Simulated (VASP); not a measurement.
# C (I4_1/amd) in VASP: further runs

The runs below take C through relaxation of the atoms, single point, with PBE.

All numbers are computed with VASP 6.6.1; they aren't measurements. Logs are shortened: lines on timing, memory, paths and dates and some standing lists are left out, and cuts for length are marked.

## Step 1: The cell of the first run

Symmetry: I4_1/amd, No. 141, tetragonal system. The conventional cell has a = 2.500 Å, b = 2.500 Å, c = 3.581 Å, α = 90.00°, β = 90.00°, γ = 90.00°. Within 2.0 Å of C (site symmetry -4m2) lie 4 C at 1.54 Å.

## Step 2: Relaxation of the atoms, PBE (strained cell)

Input file INCAR:

```
  PREC = Accurate
  ENCUT = 520
  EDIFF = 1E-7
  ISMEAR = 0
  SIGMA = 0.02
  LREAL = F
  LASPH = T
  NELM = 120
  ALGO = Normal
  ISIF = 2
  LWAVE = F
  LCHARG = F
  GGA = PE
  IBRION = 2
  NSW = 60
  EDIFFG = -0.002
  GGA_COMPAT = F
  NELMIN = 4
```

Input file KPOINTS:

```
regular mesh
0
Gamma
  10 10 10
```

Input file POSCAR:

```
C
1.0
    0.0000000000      1.7679449668      1.7902635526
    1.7679449668      0.0000000000      1.7902635526
    1.7679449668      1.7679449668      0.0000000000
C
2
Direct
    0.0000000000      0.0000000000      0.0000000000
    0.2500000000      0.2500000000      0.2500000000
```

Potentials or basis: VASP PAW PBE potentials, release 64 (C).

The run is started by

```bash
cat potpaw_PBE.64/C/POTCAR > POTCAR
mpirun -np 1 vasp_std > vasp.out
```

OUTCAR:

```text
PREC = Accurate
   ENCUT = 520
   EDIFF = 1E-7
   ISMEAR = 0
   LREAL = F
   LASPH = T
   NELM = 120
   ISIF = 2
   GGA = PE
   IBRION = 2
   NSW = 60
   EDIFFG = -0.002
   NELMIN = 4

 ion  position               nearest neighbor table
   1  0.000  0.000  0.000-   2 1.54   2 1.54   2 1.54   2 1.54
   2  0.250  0.250  0.250-   1 1.54   1 1.54   1 1.54   1 1.54

  LATTYP: Found a body centered tetragonal cell.
 ALAT       =     2.5002517496
 C/A-ratio  =     1.4320666332

  Lattice vectors:

 A1 = (  -1.7679449668,   0.0000000000,   1.7902635526)
 A2 = (   1.7679449668,   0.0000000000,   1.7902635526)
 A3 = (   0.0000000000,   1.7679449668,  -1.7902635526)

Analysis of symmetry for initial positions (statically):
=====================================================================
 Subroutine PRICEL returns:
 Original cell was already a primitive cell.

 Routine SETGRP: Setting up the symmetry group for a
 body centered tetragonal supercell.

 Subroutine GETGRP returns: Found 16 space group operations
 (whereof  8 operations were pure point group operations)
 out of a pool of 16 trial point group operations.

The static configuration has the point symmetry D_2d.
 The point group associated with its full space group is D_4h.

Analysis of symmetry for dynamics (positions and initial velocities):
=====================================================================
 Subroutine PRICEL returns:
 Original cell was already a primitive cell.

 Routine SETGRP: Setting up the symmetry group for a
 body centered tetragonal supercell.

 Subroutine GETGRP returns: Found 16 space group operations
 (whereof  8 operations were pure point group operations)
 out of a pool of 16 trial point group operations.

The dynamic configuration has the point symmetry D_2d.
 The point group associated with its full space group is D_4h.

 Subroutine INISYM returns: Found 16 space group operations
 (whereof  8 operations are pure point group operations),
 and found     1 'primitive' translations

----------------------------------------------------------------------------------------

                                     Primitive cell

  volume of cell :      11.1914

  direct lattice vectors                    reciprocal lattice vectors
     0.000000000  1.767944967  1.790263553    -0.282814233  0.282814233  0.279288488
     1.767944967  0.000000000  1.790263553     0.282814233 -0.282814233  0.279288488
     1.767944967  1.767944967  0.000000000     0.282814233  0.282814233 -0.279288488

  length of vectors
     2.516082867  2.516082867  2.500251750     0.487821525  0.487821525  0.487821525

[... 89 lines left out ...]
   TEBEG  =    0.0;   TEEND  =   0.0 temperature during run
   PSTRESS=    0.0 pullay stress
   NELECT =       8.0000    total number of electrons
   NUPDOWN=      -1.0000    fix difference up-down
   EMIN   =  10.00;   EMAX   =-10.00  energy-range for DOS
   EFERMI =   0.00;   METHOD = LEGACY
   ISMEAR =     0;   SIGMA  =   0.02  broadening in eV -4-tet -1-fermi 0-gaus
   EFERMI_NEDOS =   21; number of points for ismear=-14 and -15
   IALGO  =     38    algorithm
   IMIX   =      4    mixing-type and parameters
     AMIX     =   0.40;   BMIX     =  1.00
     AMIX_MAG =   1.60;   BMIX_MAG =  1.00
  volume/ion in A,a.u.               =       5.60        37.76
  Fermi-wavevector in a.u.,A,eV,Ry     =   1.463783  2.766149 29.152665  2.142660
  Thomas-Fermi vector in A             =   2.579837
   LORBIT       =      0    0 simple, 1 ext, 2 COOP (PROOUT), +10 PAW based schemes
   GGA     = PE    functional components
   LHFCALC =     F    Hartree Fock is set to
   AEXX    =    0.0000 exact exchange contribution
   IVDW    =     0    specifies the selected vdW correction
   LEPSILON=     F    determine dielectric tensor
   LRPA    =     F    only Hartree local field effects (RPA)
 conjugate gradient relaxation of ions
 non-spin polarized calculation
 Gauss-broadening in eV      SIGMA  =   0.02
  energy-cutoff  :      520.00
  volume of cell :       11.19
 maximum number of plane-waves:       318
   NGX =  9   NGY =  9   NGZ =  9

 number of electron       7.9999999 magnetization

 Free energy of the ion-electron system (eV)
  ---------------------------------------------------
  ext. energy  EPLUGINS =         0.00000000
  ---------------------------------------------------
  free energy    TOTEN  =       -18.17623424 eV

  energy without entropy =      -18.17623424  energy(sigma->0) =      -18.17623424

 E-fermi :  10.1669     XC(G=0): -13.3191

 val. band max:        9.9914006208   @ k =   0.0000   0.0000   0.0000
 cond. band min:      14.0244461091   @ k =   0.4000   0.0000   0.4000
 fundamental gap:      4.0330454883
 Fermi energy:        10.1669307383

 k-point     1 :       0.0000    0.0000    0.0000
  band No.  band energies     occupation
      1     -11.7330      2.00000
      2       9.7976      2.00000
      3       9.9914      2.00000
      4       9.9914      2.00000
      5      15.5033      0.00000
      6      15.5033      0.00000
      7      15.6598      0.00000
      8      23.5673      0.00000
[... 243 lines left out ...]
 k-point    24 :       0.4000    0.3000    0.0000
  band No.  band energies     occupation
      1      -7.1676      2.00000
      2       1.7244      2.00000
      3       3.9015      2.00000
      4       4.6142      2.00000
      5      14.9527      0.00000
      6      18.1426      0.00000
      7      24.1470      0.00000
      8      24.1961      0.00000

 [... further k-points ...]

------------------------ aborting loop because EDIFF is reached ----------------------------------------

  FORCE on cell =-STRESS in cart. coord.  units (eV):
  Direction    XX          YY          ZZ          XY          YZ          ZX
  --------------------------------------------------------------------------------------
  -------------------------------------------------------------------------------------
  Total        0.8804978      0.8804978      0.0430011      0.0000000      0.0000000      0.0000000
  in kB      126.0533608    126.0533608      6.1560970      0.0000000      0.0000000      0.0000000
  external PRESSURE =      86.0876062 kB  Pullay stress =       0.0000000 kB

 VOLUME and BASIS-vectors are now :
 -----------------------------------------------------------------------------
  energy-cutoff  :      520.00
  volume of cell :       11.19
      direct lattice vectors                 reciprocal lattice vectors
     0.000000000  1.767944967  1.790263553    -0.282814233  0.282814233  0.279288488
     1.767944967  0.000000000  1.790263553     0.282814233 -0.282814233  0.279288488
     1.767944967  1.767944967  0.000000000     0.282814233  0.282814233 -0.279288488

 POSITION                                       TOTAL-FORCE (eV/Angst)
 -----------------------------------------------------------------------------------
      0.00000      0.00000      0.00000         0.000000      0.000000     -0.000000
      0.88397      0.88397      0.89513         0.000000      0.000000      0.000000
 -----------------------------------------------------------------------------------
    total drift:                                0.000000      0.000000      0.000000

  FREE ENERGIE OF THE ION-ELECTRON SYSTEM (eV)
  ---------------------------------------------------
  free  energy   TOTEN  =       -18.1762342352 eV

  energy  without entropy=      -18.1762342352  energy(sigma->0) =      -18.17623424

 reached required accuracy - stopping structural energy minimisation
```

CONTCAR:

```text
C
   1.00000000000000
     0.0000000000000000    1.7679449668000000    1.7902635525999999
     1.7679449668000000    0.0000000000000000    1.7902635525999999
     1.7679449668000000    1.7679449668000000    0.0000000000000000
  C
     2
Direct
     0.0000000000000000    0.0000000000000000    0.0000000000000000
     0.2500000000000000    0.2500000000000000    0.2500000000000000

  0.00000000E+00  0.00000000E+00  0.00000000E+00
  0.00000000E+00  0.00000000E+00  0.00000000E+00
```

It took 9.3 s on 1 thread of Intel Xeon (Emerald Rapids), shared host; peak memory 0.12 GiB.

What came out:

```yaml
Free_energy: -18.1762 eV
Pressure_after_relaxing: 8.6 GPa
Band_gap_on_the_k_mesh: 4.03 eV (least direct gap 5.51 eV)
```

Stress tensor (GPa, compression positive):
```
12.61  0.00  0.00
 0.00 12.61  0.00
 0.00  0.00  0.62
```

Final structure:
```yaml
crystal:
  lattice:
    - [0.00000, 1.76794, 1.79026]
    - [1.76794, 0.00000, 1.79026]
    - [1.76794, 1.76794, 0.00000]
  atoms:
    - { symbol: C, position: [0.00000, 0.00000, 0.00000] }
    - { symbol: C, position: [0.25000, 0.25000, 0.25000] }
```

Levels at points of the mesh, in eV from the valence-band top:
```
           k point  band 1  band 2  band 3  band 4  band 5  band 6  band 7  band 8
(0.00, 0.00, 0.00)  -21.72   -0.19    0.00    0.00    5.51    5.51    5.67   13.58
(0.50, 0.00, 0.00)  -15.87  -13.59   -3.01   -2.78    8.31    8.51    9.05   15.76
(0.50, 0.50, 0.00)  -13.05  -13.05   -6.32   -6.32    4.92    4.92   16.90   16.90
(0.50, 0.00, 0.50)  -12.86  -12.86   -6.51   -6.51    4.62    4.62   16.96   16.96
```

Caveat: the cell differs from its parent crystal (strained cell). A k mesh can miss the band edges.

## Step 3: Single point, PBE

Input file INCAR:

```
PREC = Accurate ; ENCUT = 600
EDIFF = 1E-6 ; ISMEAR = 0
SIGMA = 0.01 ; LREAL = False
LASPH = True ; NELM = 120
ALGO = Normal ; ISIF = 2
LWAVE = False ; LCHARG = True
GGA = PE ; LELF = True
LVHAR = True ; NBANDS = 11
GGA_COMPAT = False
```

KPOINTS is that of step 2.

Input file POSCAR:

```
C
1.0
    0.0000000000      1.7679449668      1.7900816103
    1.7679449668      0.0000000000      1.7900816103
    1.7679449668      1.7679449668      0.0000000000
C
2
Direct
    0.0000000000      0.0000000000      0.0000000000
    0.2500000000      0.2500000000      0.2500000000
```

Potentials or basis: VASP PAW PBE potentials, release 64 (C).

The run is started by

```bash
cat potpaw_PBE.64/C/POTCAR > POTCAR
mpirun -np 1 vasp_std > vasp.out
```

OUTCAR:

```text
PREC = Accurate
   ENCUT = 600
   EDIFF = 1E-6
   ISMEAR = 0
   LREAL = False
   LASPH = True
   NELM = 120
   ISIF = 2
   GGA = PE

 ion  position               nearest neighbor table
   1  0.000  0.000  0.000-   2 1.54   2 1.54   2 1.54   2 1.54
   2  0.250  0.250  0.250-   1 1.54   1 1.54   1 1.54   1 1.54

  LATTYP: Found a body centered tetragonal cell.
 ALAT       =     2.5002517496
 C/A-ratio  =     1.4319210940

  Lattice vectors:

 A1 = (  -1.7679449668,   0.0000000000,   1.7900816103)
 A2 = (   1.7679449668,   0.0000000000,   1.7900816103)
 A3 = (   0.0000000000,   1.7679449668,  -1.7900816103)

Analysis of symmetry for initial positions (statically):
=====================================================================
 Subroutine PRICEL returns:
 Original cell was already a primitive cell.

 Routine SETGRP: Setting up the symmetry group for a
 body centered tetragonal supercell.

 Subroutine GETGRP returns: Found 16 space group operations
 (whereof  8 operations were pure point group operations)
 out of a pool of 16 trial point group operations.

The static configuration has the point symmetry D_2d.
 The point group associated with its full space group is D_4h.

Analysis of symmetry for dynamics (positions and initial velocities):
=====================================================================
 Subroutine PRICEL returns:
 Original cell was already a primitive cell.

 Routine SETGRP: Setting up the symmetry group for a
 body centered tetragonal supercell.

 Subroutine GETGRP returns: Found 16 space group operations
 (whereof  8 operations were pure point group operations)
 out of a pool of 16 trial point group operations.

The dynamic configuration has the point symmetry D_2d.
 The point group associated with its full space group is D_4h.

 Subroutine INISYM returns: Found 16 space group operations
 (whereof  8 operations are pure point group operations),
 and found     1 'primitive' translations

[... 121 lines left out ...]
   AEXX    =    0.0000 exact exchange contribution
   IVDW    =     0    specifies the selected vdW correction
   LEPSILON=     F    determine dielectric tensor
   LRPA    =     F    only Hartree local field effects (RPA)
 non-spin polarized calculation
 Gauss-broadening in eV      SIGMA  =   0.01
  energy-cutoff  :      600.00
  volume of cell :       11.19
 maximum number of plane-waves:       384
   NGX =  9   NGY =  9   NGZ =  9

 number of electron       7.9999999 magnetization

 Free energy of the ion-electron system (eV)
  ---------------------------------------------------
  ext. energy  EPLUGINS =         0.00000000
  ---------------------------------------------------
  free energy    TOTEN  =       -18.18123685 eV

  energy without entropy =      -18.18123685  energy(sigma->0) =      -18.18123685

 E-fermi :  10.1775     XC(G=0): -13.3194

 val. band max:        9.9908155084   @ k =   0.0000   0.0000   0.0000
 cond. band min:      14.0260690594   @ k =   0.4000   0.0000   0.4000
 fundamental gap:      4.0352535510
 Fermi energy:        10.1775381608

 k-point     1 :       0.0000    0.0000    0.0000
  band No.  band energies     occupation
      1     -11.7337      2.00000
      2       9.7986      2.00000
      3       9.9908      2.00000
      4       9.9908      2.00000
      5      15.5043      0.00000
      6      15.5043      0.00000
      7      15.6595      0.00000
      8      23.5688      0.00000
      9      29.3985      0.00000
     10      36.2616      0.00000
     11      36.9432      0.00000
[... 309 lines left out ...]
 k-point    24 :       0.4000    0.3000    0.0000
  band No.  band energies     occupation
      1      -7.1688      2.00000
      2       1.7243      2.00000
      3       3.9004      2.00000
      4       4.6126      2.00000
      5      14.9518      0.00000
      6      18.1425      0.00000
      7      24.1462      0.00000
      8      24.1946      0.00000
      9      31.7711      0.00000
     10      32.8993      0.00000
     11      41.0268      0.00000

 [... further k-points ...]

------------------------ aborting loop because EDIFF is reached ----------------------------------------

  FORCE on cell =-STRESS in cart. coord.  units (eV):
  Direction    XX          YY          ZZ          XY          YZ          ZX
  --------------------------------------------------------------------------------------
  -------------------------------------------------------------------------------------
  Total        0.8326672      0.8326672      0.0012577      0.0000000     -0.0000000     -0.0000000
  in kB      119.2179783    119.2179783      0.1800685      0.0000000     -0.0000000     -0.0000000
  external PRESSURE =      79.5386750 kB  Pullay stress =       0.0000000 kB

 VOLUME and BASIS-vectors are now :
 -----------------------------------------------------------------------------
  energy-cutoff  :      600.00
  volume of cell :       11.19
      direct lattice vectors                 reciprocal lattice vectors
     0.000000000  1.767944967  1.790081610    -0.282814233  0.282814233  0.279316874
     1.767944967  0.000000000  1.790081610     0.282814233 -0.282814233  0.279316874
     1.767944967  1.767944967  0.000000000     0.282814233  0.282814233 -0.279316874

 POSITION                                       TOTAL-FORCE (eV/Angst)
 -----------------------------------------------------------------------------------
      0.00000      0.00000      0.00000        -0.000000     -0.000000      0.000000
      0.88397      0.88397      0.89504         0.000000      0.000000     -0.000000
 -----------------------------------------------------------------------------------
    total drift:                                0.000000      0.000000      0.000000

  FREE ENERGIE OF THE ION-ELECTRON SYSTEM (eV)
  ---------------------------------------------------
  free  energy   TOTEN  =       -18.1812368505 eV

  energy  without entropy=      -18.1812368505  energy(sigma->0) =      -18.18123685
```

It took 12 s on 1 thread of Intel Xeon 8481C, shared host; peak memory 0.13 GiB.

What came out:

```yaml
Free_energy: -18.1812 eV
Pressure: 8.0 GPa
Band_gap_on_the_k_mesh: 4.04 eV (least direct gap 5.51 eV)
```

Stress tensor (GPa, compression positive):
```
11.92  0.00  0.00
 0.00 11.92  0.00
 0.00  0.00  0.02
```

Caveat: the stress differs along the axes, from 0 to 12 GPa. A k mesh can miss the band edges.

[end of part 1 of 2]
